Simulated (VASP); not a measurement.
Here is a VASP 6.6.1 calculation.

File INCAR:

```
SYSTEM = Hf8AlO16
ALGO     = Normal         ! electronic algorithm
EDIFF    = 1E-6           ! SCF threshold, eV
ENCUT    = 520            ! plane-wave cutoff, eV
GGA      = PE             ! functional
GGA_COMPAT= .False.      
ISIF     = 2              ! what is computed and relaxed
ISMEAR   = -1             ! smearing method
ISPIN    = 2              ! spin polarisation
LASPH    = .True.         ! aspherical terms in the spheres
LCHARG   = .False.        ! write CHGCAR
LMAXMIX  = 4              ! l up to which the mixer works
LORBIT   = 11             ! projections on sites
LREAL    = .False.        ! projectors in reciprocal space
LWAVE    = .False.        ! write WAVECAR
MAGMOM   = 0.01 0.11 0.07 0 0 0.08 0.01 0.01 0.01 0.01 0.02 0.01 0.01 0 0.02 0 0 0.02 0 0.01 0 0.01 0.01 0 0.01 ! initial moments
NBANDS   = 112            ! bands
NELM     = 200            ! most SCF steps
NUPDOWN  = 1.0            ! fixed moment
PREC     = Accurate       ! precision mode
SIGMA    = 0.01           ! smearing width, eV
```

KPOINTS

```
Automatic mesh
0
Gamma
  1 1 1
  0.25 0.25 0.25
```

The input POSCAR:

```
Hf8AlO16
1.0
    0.0000000000      5.0697034800      5.1017273300
    5.2943205200      0.0000000000      5.1017273300
    5.2943205200      5.0697034800      0.0000000000
Hf O Al
8 16 1
Direct
    0.2503257515      0.0160005165      0.0144800710
    0.7484564894      0.5068234552      0.5427533468
    0.2948051897      0.4322532672      0.9597382022
    0.7721134990      0.9564504617      0.4872790917
    0.2252601143      0.0158803702      0.5082571446
    0.7197151013      0.5148608752      0.0311982440
    0.2381472580      0.4903726647      0.4837697169
    0.7270799702      1.0185462509      0.9439601672
    0.0397529059      0.3187895801      0.0493605900
    0.5386280655      0.8271428880      0.5492148471
    0.4077891313      0.5156145897      0.6197396030
    0.9021326725      1.0088804745      0.1160844719
    0.1137250915      0.3786075711      0.3365134696
    0.6045339320      0.8754156050      0.8552244206
    0.3224082914      0.6572791118      0.1214429139
    0.8508727375      0.1469477399      0.6060049733
    0.1215770715      0.8659159234      0.4024906596
    0.6257855471      0.3596775471      0.9023667464
    0.4072615346      0.0699974098      0.1677054258
    0.9049706246      0.5558771467      0.7006990229
    0.2227738899      0.1563226150      0.7007150318
    0.7503320350      0.6661831044      0.1997758005
    0.0789630604      0.7725767650      0.8728691363
    0.5811959423      0.2874455419      0.3378339415
    1.0135007752      0.7114842016      0.1764291731
```

Potentials or basis: VASP PAW PBE potentials, release 64 (Hf_pv, O, Al).

Command:

```console
$ cat potpaw_PBE.64/Hf_pv/POTCAR potpaw_PBE.64/O/POTCAR potpaw_PBE.64/Al/POTCAR > POTCAR
$ mpirun -np 1 vasp_std > vasp.out
```

Question: Estimate the largest force.

Answer: 0.289 eV/Å.

Question: Estimate the pressure.

Answer: 7.2 GPa.

Forces in eV/Å, atoms in the order of the input:
```
Hf   0.098  0.109  0.059
Hf   0.083  0.010  0.095
Hf  -0.145  0.082 -0.143
Hf  -0.204 -0.002 -0.079
Hf  -0.157  0.062 -0.006
Hf  -0.131  0.166 -0.015
Hf   0.023 -0.006  0.033
Hf  -0.011  0.017 -0.110
O    0.040  0.036  0.198
O    0.076  0.032  0.133
O   -0.026  0.054  0.017
O    0.000  0.103  0.085
O   -0.103  0.152 -0.036
O    0.069  0.074  0.083
O    0.113 -0.151  0.131
O    0.101 -0.100  0.088
O    0.046 -0.073 -0.169
O   -0.001 -0.097 -0.106
O    0.097 -0.206 -0.135
O    0.096 -0.250 -0.108
O   -0.045 -0.112 -0.103
O    0.036 -0.077 -0.054
O   -0.173 -0.006  0.120
O    0.004  0.130  0.070
Al   0.112  0.054 -0.048
```

Caveat: the k points lie up to 0.53 Å⁻¹ apart; the total moment is fixed, so each spin has its own Fermi level and the state may be an excited one.

Time and hardware: the PBE single point behind this (25 atoms in its input) took 7.9 min on one MPI rank of Intel Xeon Platinum 8488C (Sapphire Rapids). The host was shared with other jobs, which can slow a run.
